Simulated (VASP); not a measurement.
The system is TmSb2Cl2.

```
Tm Sb Cl
1.0
     4.91476    0.00000    0.00000
    -2.45738    4.25631    0.00000
     0.00000    0.00000    7.71447
Tm Sb Cl
1 2 2
Direct
  0.00000 0.00000 0.00000
  0.33333 0.66667 0.64590
  0.66667 0.33333 0.35410
  0.33333 0.66667 0.25850
  0.66667 0.33333 0.74150
```

The cell was generated, and may not be a known phase.

| Quantity | Value |
| --- | --- |
| Program | VASP 6.6.1 |
| Task | relaxation of cell and atoms |
| Functional | PBE |
| Potentials or basis | VASP PAW PBE potentials, release 64 (Tm_3, Sb, Cl), 4f in core |
| Cutoff | 500 eV |
| k mesh | 6 × 6 × 2 |
| Occupations | gaussian, width 0.1 eV |
| Spin | no spin polarisation |

At the start: pressure -1.6 GPa; volume 32.28 Å³/atom.

Q: How do energy, volume and symmetry change on relaxing?

A: Over 49 steps the energy falls by 1405.6 meV/atom and the volume is 31.03 Å³/atom (-3.9 %); space group P-3m1 (No. 164, to 0.1 Å) before and after.

The path:
```tsv
step	energy change (eV)	largest force (eV/Å)	pressure (GPa)	volume (Å³)
1	0.0000	2.0904	-1.61	161.38
3	-1.9727	2.5645	1.55	132.94
5	-2.0904	2.5272	4.38	124.96
7	-2.1655	2.5712	7.27	119.44
9	-2.9534	3.3636	7.49	118.44
11	-3.9113	2.7621	4.65	124.39
13	-4.4536	1.9497	-3.07	144.75
15	-5.7962	1.1179	-0.56	140.05
17	-5.9984	0.8843	1.64	138.26
19	-6.1621	0.7348	0.76	144.26
21	-6.2366	0.5007	-0.69	153.70
23	-6.4768	0.6969	1.68	147.11
25	-6.5306	1.1537	3.55	139.30
27	-6.3308	1.0809	4.17	127.37
29	-6.3388	0.9969	-0.40	129.33
31	-6.4200	1.5840	1.77	128.41
33	-6.5222	1.1919	1.56	130.26
35	-6.8856	0.5107	1.54	138.77
37	-6.9569	0.1435	1.97	142.75
39	-6.9619	0.4643	2.05	143.88
41	-7.0020	0.2946	-0.11	150.65
43	-7.0184	0.1907	-0.06	151.61
45	-7.0232	0.0486	0.38	151.95
47	-7.0267	0.0089	0.12	153.91
49	-7.0279	0.0135	-0.06	155.15
```

Final structure:
```
Tm Sb Cl
1.0
     3.94528    0.00000    0.00000
    -1.97264    3.41671    0.00000
     0.00000    0.00000   11.50975
Tm Sb Cl
1 2 2
Direct
  0.00000 0.00000 0.00000
  0.33333 0.66667 0.57408
  0.66667 0.33333 0.42592
  0.33333 0.66667 0.12960
  0.66667 0.33333 0.87040
```

Caveat: the k points lie up to 0.31 Å⁻¹ apart in the final cell, too coarse for converged energies and pressures of a metal; a cell axis changed by over 15 % at a fixed basis, so the end point is rough; this functional lacks dispersion, which binds layers or chains, so the pressure and a relaxed spacing across them are unreliable; an odd number of electrons without spin polarisation forces a metal; a magnetic or distorted state may lie lower; the run has no spin polarisation.

The PBE cell relaxation behind this (5 atoms in its input) took 17 min of wall time on one MPI rank of Intel Xeon 6975P-C (Granite Rapids). The command was `mpirun -np 1 vasp_std > vasp.out`. The host was shared, so the time is rough.
